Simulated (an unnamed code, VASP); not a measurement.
Al2Zn in VASP and in the unnamed code

Contents of INCAR:

```
SYSTEM = Al2Zn
PREC = Accurate
ENCUT = 520
EDIFF = 1E-6
ISMEAR = 0
SIGMA = 0.15
LREAL = .False.
LASPH = .True.
NELM = 100
ALGO = Fast
ISIF = 2
LWAVE = .False.
LCHARG = .False.
NBANDS = 16
```

Contents of KPOINTS:

```
Automatic mesh
0
Gamma
  18 18 8
  0 0 0
```

POSCAR

```
Al2Zn
1.0
    2.4597266343      0.0000000000      0.0000000000
   -1.2298633172      2.1301857517      0.0000000000
    0.0000000000      0.0000000000      7.2714438765
Al Zn
2 1
Direct
    0.3333333333      0.6666666667      0.3282219152
    0.6666666667      0.3333333333      0.6717780848
    0.0000000000      0.0000000000      0.0000000000
```

Input for the unnamed code:

```yaml
crystal:
  lattice:
    - [2.4597266343, 0.0, 0.0]
    - [-1.2298633172, 2.1301857517, 0.0]
    - [0.0, 0.0, 7.2714438765]
  atoms:
    - { symbol: Al, position: [0.3333333333, 0.6666666667, 0.3282219152] }
    - { symbol: Al, position: [0.6666666667, 0.3333333333, 0.6717780848] }
    - { symbol: Zn, position: [0.0, 0.0, 0.0] }
basis:
  ecutwfc: 520.0
kpoints:
  mp_grid: { grid: [18, 18, 8] }
hamiltonian:
  xc: lda
  pseudopotentials: { kind: paw }
scf:
  occupations: { method: gaussian, width: 0.15 }
output:
  forces: true
  stress: true
  eigenvalues: true
```

Alike in both runs: task single point; functional LDA; k mesh 18 × 18 × 8; occupations gaussian, width 0.15 eV; no spin polarisation.

|  | VASP | unnamed code |
| --- | --- | --- |
| version | VASP 6.6.1 | unnamed code |
| potentials or method | VASP PAW LDA potentials, release 64 (Al, Zn) | scalar-relativistic, plane waves, PAW |
| plane-wave cutoff (eV) | 520 | 520 |
| valence electrons in the cell | 18 | 18 |

```csv
,VASP,unnamed code,unnamed code less VASP
gap on the k mesh at the Fermi level (eV),none,none,-
rms of the force components (eV/Å),0.060,0.055,-0.0046
```

LDA's correlation is that of Perdew and Zunger in VASP and of Perdew and Wang (1992) in the unnamed code. Atom by atom the forces differ by 0.005 eV/Å (rms over components). A gap of «none» marks a metal or a gap that the smearing closes.

Time and hardware:

|  | VASP | unnamed code |
| --- | --- | --- |
| wall time | not given | 18 s |
| run on | 1 core | 1 thread |
| processor | AMD EPYC 9R45 (Zen 5) | Arm Neoverse N1 |
| launch command | `mpirun -np 1 vasp_std > vasp.out` | `dft run input.yaml --threads 1 --pin off --max-ram 2048MiB --backend cpu --events-out ev --progress --plain --runs-dir out` |

Each time is that of a single run on a shared host, so it is rough. A time includes anything else that the run computed. The unnamed code was a development build. These times show the scale of the cost.
